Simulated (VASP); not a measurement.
# CO (P1) in VASP: single point with PBE

Aim: the single point of CO with PBE.

Program: VASP 6.6.1. These are calculated values, not measurements. Logs are shortened: lines on timing, memory, paths and dates and some standing lists are left out, and cuts for length are marked.

## (1) The cell of the first run

The typed cell holds 8 atoms: a = 5.576 Å, b = 5.574 Å, c = 5.572 Å, α = 89.98°, β = 90.01°, γ = 90.00°.

## (2) Single point, PBE

Contents of INCAR:

```
PREC = Accurate
ENCUT = 520
EDIFF = 1E-6
ISMEAR = 1
SIGMA = 0.15
LREAL = False
LASPH = True
NELM = 120
ALGO = Normal
ISIF = 2
LWAVE = False
LCHARG = False
GGA = PE
NBANDS = 30
GGA_COMPAT = False
```

Contents of KPOINTS:

```
Automatic mesh
0
Gamma
  3 3 3
```

Contents of POSCAR:

```
CO
1.0
    5.5760773200     -0.0001464200     -0.0005424200
   -0.0001464200      5.5742782400      0.0008113500
   -0.0005424200      0.0008113500      5.5720652700
C O
4 4
Direct
    0.9908707744      0.9029189652      0.9768205542
    0.5245088707      0.0396009033      0.4318051310
    0.5389868474      0.5540951904      0.0667473861
    0.0726475164      0.4103119858      0.5145286998
    0.0337792781      0.0612768729      0.1030462814
    0.4007275295      0.9444200063      0.5814802861
    0.4793312875      0.4555671878      0.8786857542
    1.0006176027      0.5915622038      0.4673568354
```

Potentials or basis: VASP PAW PBE potentials, release 64 (C, O).

Started as:

```sh
$ cat potpaw_PBE.64/C/POTCAR potpaw_PBE.64/O/POTCAR > POTCAR
$ mpirun -np 1 vasp_std > vasp.out
```

OUTCAR:

```text
PREC = Accurate
   ENCUT = 520
   EDIFF = 1E-6
   ISMEAR = 1
   LREAL = False
   LASPH = True
   NELM = 120
   ISIF = 2
   GGA = PE

 ion  position               nearest neighbor table
   1  0.991  0.903  0.977-   5 1.15
   2  0.525  0.040  0.432-   6 1.21
   3  0.539  0.554  0.067-   7 1.23
   4  0.073  0.410  0.515-   8 1.12
   5  0.034  0.061  0.103-   1 1.15
   6  0.401  0.944  0.581-   2 1.21
   7  0.479  0.456  0.879-   3 1.23
   8  0.001  0.592  0.467-   4 1.12

  LATTYP: Found a triclinic cell.
 ALAT       =    12.4649268467
 B/A-ratio  =     1.0000485393
 C/A-ratio  =     1.3415019628
 COS(alpha) =     0.0000155897
 COS(beta)  =     0.5961932272
 COS(gamma) =     0.8000782615

  Lattice vectors:

 A1 = (   0.0008352600, -11.1493678300,  -5.5736879700)
 A2 = (   5.5763701600, -11.1487029000,  -0.0021651200)
 A3 = ( -11.1509233800,  -5.5756081000, -11.1438570500)

Analysis of symmetry for initial positions (statically):
=====================================================================
 Subroutine PRICEL returns:
 Original cell was already a primitive cell.

 Routine SETGRP: Setting up the symmetry group for a
 triclinic supercell.

 Subroutine GETGRP returns: Found  1 space group operations
 (whereof  1 operations were pure point group operations)
 out of a pool of  2 trial point group operations.

The static configuration has the point symmetry C_1 .

Analysis of symmetry for dynamics (positions and initial velocities):
=====================================================================
 Subroutine PRICEL returns:
 Original cell was already a primitive cell.

 Routine SETGRP: Setting up the symmetry group for a
 triclinic supercell.

 Subroutine GETGRP returns: Found  1 space group operations
 (whereof  1 operations were pure point group operations)
 out of a pool of  2 trial point group operations.

The dynamic configuration has the point symmetry C_1 .

 Subroutine INISYM returns: Found  1 space group operations
 (whereof  1 operations are pure point group operations),
 and found     1 'primitive' translations
[... 93 lines left out ...]
   LASPH  =      T    aspherical Exc in radial PAW
   ENCUT  =  520.0 eV  38.22 Ry    6.18 a.u.  10.37 10.36 10.36*2*pi/ulx,y,z
   NELM   =    120;   NELMIN=  2; NELMDL= -5     # of ELM steps
   EDIFF  = 0.1E-05   stopping-criterion for ELM
   LREAL  =      F    real-space projection
   EDIFFG = 0.1E-04   stopping-criterion for IOM
   NSW    =      0    number of steps for IOM
   IBRION =     -1    ionic relax: 0-MD 1-quasi-New 2-CG
   NFREE  =      0    steps in history (QN), initial steepest desc. (CG)
   ISIF   =      2    stress and relaxation
   ISYM   =      2    0-nonsym 1-usesym 2-fastsym
   POTIM  = 0.5000    time-step for ionic-motion
   TEBEG  =    0.0;   TEEND  =   0.0 temperature during run
   PSTRESS=    0.0 pullay stress
   NELECT =      40.0000    total number of electrons
   NUPDOWN=      -1.0000    fix difference up-down
   EMIN   =  10.00;   EMAX   =-10.00  energy-range for DOS
   EFERMI =   0.00;   METHOD = LEGACY
   ISMEAR =     1;   SIGMA  =   0.15  broadening in eV -4-tet -1-fermi 0-gaus
   EFERMI_NEDOS =   21; number of points for ismear=-14 and -15
   IALGO  =     38    algorithm
   IMIX   =      4    mixing-type and parameters
     AMIX     =   0.40;   BMIX     =  1.00
     AMIX_MAG =   1.60;   BMIX_MAG =  1.00
  volume/ion in A,a.u.               =      21.65       146.10
  Fermi-wavevector in a.u.,A,eV,Ry     =   1.004424  1.898086 13.726469  1.008867
  Thomas-Fermi vector in A             =   2.137039
   LORBIT       =      0    0 simple, 1 ext, 2 COOP (PROOUT), +10 PAW based schemes
   GGA     = PE    functional components
   LHFCALC =     F    Hartree Fock is set to
   AEXX    =    0.0000 exact exchange contribution
   IVDW    =     0    specifies the selected vdW correction
   LEPSILON=     F    determine dielectric tensor
   LRPA    =     F    only Hartree local field effects (RPA)
 non-spin polarized calculation
 Methfessel and Paxton  Order N= 1 SIGMA  =   0.15
  energy-cutoff  :      520.00
  volume of cell :      173.19
 maximum number of plane-waves:      4697
 NGX is ok and might be reduce to    42

 number of electron      39.9999998 magnetization

 Free energy of the ion-electron system (eV)
  ---------------------------------------------------
  ext. energy  EPLUGINS =         0.00000000
  ---------------------------------------------------
  free energy    TOTEN  =       -58.50114249 eV

  energy without entropy =      -58.51190812  energy(sigma->0) =      -58.50473103

 E-fermi :  -4.7949     XC(G=0):  -6.6463

 val. band max:       -4.8712991381   @ k =   0.3333  -0.0000  -0.0000
 cond. band min:       0.2036991047   @ k =   0.3333  -0.0000  -0.0000
 fundamental gap:      5.0749982428
 Fermi energy:        -4.7948899498

 k-point     1 :       0.0000    0.0000    0.0000
  band No.  band energies     occupation
      1     -25.7887      2.00000
      2     -25.3991      2.00000
      3     -24.5436      2.00000
      4     -24.3928      2.00000
      5     -10.5950      2.00000
      6     -10.5414      2.00000
[... 451 lines left out ...]
     29       5.3632      0.00000
     30       6.1667      0.00000

------------------------ aborting loop because EDIFF is reached ----------------------------------------

  FORCE on cell =-STRESS in cart. coord.  units (eV):
  Direction    XX          YY          ZZ          XY          YZ          ZX
  --------------------------------------------------------------------------------------
  -------------------------------------------------------------------------------------
  Total       -1.6814215     -0.1250144     -9.1316049     -4.2487220     -2.4441043      0.9681383
  in kB      -15.5544113     -1.1564773    -84.4741996    -39.3038670    -22.6097989      8.9560061
  external PRESSURE =     -33.7283627 kB  Pullay stress =       0.0000000 kB

 VOLUME and BASIS-vectors are now :
 -----------------------------------------------------------------------------
  energy-cutoff  :      520.00
  volume of cell :      173.19
      direct lattice vectors                 reciprocal lattice vectors
     5.576077320 -0.000146420 -0.000542420     0.179337544  0.000004708  0.000017457
    -0.000146420  5.574278240  0.000811350     0.000004708  0.179395426 -0.000026121
    -0.000542420  0.000811350  5.572065270     0.000017457 -0.000026121  0.179466676

 POSITION                                       TOTAL-FORCE (eV/Angst)
 -----------------------------------------------------------------------------------
      5.52451      5.03377      5.44310         0.201600      0.936486      0.771592
      2.92446      0.22102      2.40579        -3.308203     -2.536002      4.023403
      3.00531      3.08866      0.37208        -1.975409     -3.239976     -6.159870
      0.40475      2.28760      2.86728         0.949021     -2.655031      0.776293
      0.18829      0.34165      0.57421        -0.228145     -0.912837     -0.864312
      2.23403      5.26487      3.24059         3.455500      2.485236     -3.974343
      2.67225      2.54010      4.89620         2.027097      3.204070      6.182544
      0.00310      3.29791      2.60462        -1.121460      2.718055     -0.755307
 -----------------------------------------------------------------------------------
    total drift:                                0.000856      0.000819     -0.002780

  FREE ENERGIE OF THE ION-ELECTRON SYSTEM (eV)
  ---------------------------------------------------
  free  energy   TOTEN  =       -58.5011424883 eV

  energy  without entropy=      -58.5119081197  energy(sigma->0) =      -58.50473103
```

Run time: 46 s. Hardware: 1 thread of Intel Xeon 8481C, shared host; peak memory 0.27 GiB.

Results:

- Free energy: -58.5011 eV
- Pressure: -3.4 GPa
- Largest force: 7.253 eV/Å
- Band gap on the k mesh: 5.08 eV

Forces in eV/Å, atoms in the order of the input:
```
C    0.202  0.936  0.772
C   -3.308 -2.536  4.023
C   -1.975 -3.240 -6.160
C    0.949 -2.655  0.776
O   -0.228 -0.913 -0.864
O    3.455  2.485 -3.974
O    2.027  3.204  6.183
O   -1.121  2.718 -0.755
```

Levels at points of the mesh, in eV from the valence-band top:
| k point | band 17 | band 18 | band 19 | band 20 | band 21 | band 22 | band 23 | band 24 |
| --- | --- | --- | --- | --- | --- | --- | --- | --- |
| (0.00, 0.00, 0.00) | -1.55 | -0.35 | -0.29 | -0.01 | 5.17 | 5.45 | 5.68 | 6.15 |

Caveat: the stress differs along the axes, from -8 to -0 GPa; this functional lacks dispersion, which holds the molecules together, so the pressure and a relaxed volume are unreliable; forces of over 1 eV/Å act on the atoms, so gaps and moduli don't describe the material at rest.
